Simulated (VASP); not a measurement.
Wanted: the native input for a VASP 6.6.1 run.

- Task: single point
- Functional: PBEsol
- Dispersion: D4
- Potentials or basis: VASP PAW PBE potentials, release 64 (Sc_sv, S, W_sv)
- Cutoff: 400 eV
- k mesh: 12 × 12 × 1
- Occupations: methfessel-paxton, width 0.1 eV
- Spin: no spin polarisation
- Dipole correction: yes
- Further INCAR settings: ALGO = Normal; EDIFF = 1e-06; NBANDS = 38; NELMDL = -8

The structure of Sc3WS2 (an interface model) lies in POSCAR:

```
Sc3WS2
1.0
    3.1305377717      0.0000000000      0.0000000000
   -1.5652688859      2.7111252378      0.0000000000
    0.0000000000      0.0000000000     25.1025530820
Sc S W
3 2 1
Direct
    0.3333333333      0.6666666667      0.2788560979
    0.6666666667      0.3333333333      0.3800831987
    0.3333333333      0.6666666667      0.4830702100
    0.3333333333      0.6666666667      0.5873562556
    0.3333333333      0.6666666667      0.7137229183
    1.0000000000      0.0000000000      0.6512451411
```

The input as run:

INCAR

```
SYSTEM = Sc3WS2
PREC = Accurate
ENCUT = 400
EDIFF = 1E-6
ISMEAR = 1
SIGMA = 0.1
LREAL = .False.
LASPH = .True.
NELM = 120
ALGO = Normal
ISIF = 2
LWAVE = .False.
LCHARG = .True.
LDIPOL = .True.
IDIPOL = 3
DIPOL = 0.5 0.5 0.516
GGA = PS
IVDW = 13
LELF = .True.
LVHAR = .True.
LVACPOTAV = .True.
NBANDS = 38
GGA_COMPAT = .False.
NELMDL = -8
```

KPOINTS

```
Automatic mesh
0
Gamma
  12 12 1
  0 0 0
```

Potentials or basis: VASP PAW PBE potentials, release 64 (Sc_sv, S, W_sv).

Command:

```console
$ cat potpaw_PBE.64/Sc_sv/POTCAR potpaw_PBE.64/S/POTCAR potpaw_PBE.64/W_sv/POTCAR > POTCAR
$ mpirun -np 1 vasp_std > vasp.out
```

Results of the run:

The largest force is 0.035 eV/Å and the band gap on the k mesh is zero (an odd number of electrons rules out a gap without spin polarisation). The dispersion energy per atom is -0.184 eV.

Caveat: the PAW data sets were made with another functional, which shifts forces and pressure a little; spin-orbit coupling is left out, which moves the levels of the heavy elements.

Wall time 12 min on 1 thread of Intel(R) Xeon(R) Processor (Emerald Rapids), on a shared host, peak memory 0.3 GiB.
